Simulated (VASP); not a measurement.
Write the native input for VASP 6.6.1 that does the following.

```yaml
Task: single point
Functional: LDA
Potentials_or_basis: VASP PAW LDA potentials, release 64 (Li_sv, H)
Cutoff: 520 eV
k_mesh: 3 × 3 × 3
Occupations: fermi-dirac, width 0.1 eV
Spin: no spin polarisation
Dipole_correction: no
Further_INCAR_settings: LREAL = Auto; ALGO = Normal; EDIFF = 1e-06; NBANDS = 38
```

The structure of Li16H (a cell with a defect) lies in POSCAR:

```
Li16H
1.0
    6.9800000000      0.0000000000      0.0000000000
    0.0000000000      6.9800000000      0.0000000000
    0.0000000000      0.0000000000      6.9800000000
Li H
16 1
Direct
   -0.0287166189      0.0004762178      0.0073318052
    0.5311252149      0.0005438395      0.0073987106
   -0.0034551576      0.5006011461     -0.0029862464
    0.0104577364      0.0005415473      0.5060849570
    0.2511382521      0.2489926934      0.2404535817
    0.5056558739      0.5005262178     -0.0030757880
    0.4916363897      0.0006292264      0.5063002865
    0.7510922636      0.2417786533      0.2515845272
    0.0142504298      0.5005053009      0.4947918338
    0.2512101719      0.7520891117      0.2405901146
    0.2510495702      0.2459358166      0.7642648997
    0.4879919771      0.5004355301      0.4948300860
    0.7510130372      0.7589054441      0.2518570201
    0.7511667622      0.2609133238      0.7325303725
    0.2511223496      0.7551919771      0.7641703438
    0.7510759312      0.7402415473      0.7325035817
    0.7510712034      0.0007769341      0.1517373926
```

One way to write it, as run:

INCAR

```
PREC     = Accurate       # precision mode
ENCUT    = 520            # plane-wave cutoff, eV
EDIFF    = 1E-6           # SCF threshold, eV
ISMEAR   = -1             # smearing method
SIGMA    = 0.1            # smearing width, eV
LREAL    = Auto         
LASPH    = T              # aspherical terms in the spheres
NELM     = 100            # most SCF steps
ALGO     = Normal         # electronic algorithm
ISIF     = 2              # what is computed and relaxed
LWAVE    = F              # write WAVECAR
LCHARG   = F              # write CHGCAR
GGA      = CA             # functional
NBANDS   = 38             # bands
```

KPOINTS

```
regular mesh
0
Gamma
  3 3 3
```

Potentials or basis: VASP PAW LDA potentials, release 64 (Li_sv, H).

Launch:

```sh
$ cat potpaw_LDA.64/Li_sv/POTCAR potpaw_LDA.64/H/POTCAR > POTCAR
$ mpirun -np 1 vasp_std > vasp.out
```

It gave:

```yaml
Largest_force: 0.013 eV/Å
```

Run time: 2.1 min on 1 thread of Intel(R) Xeon(R) 6975P-C (Granite Rapids), with other jobs on the host, peak memory 0.34 GiB.
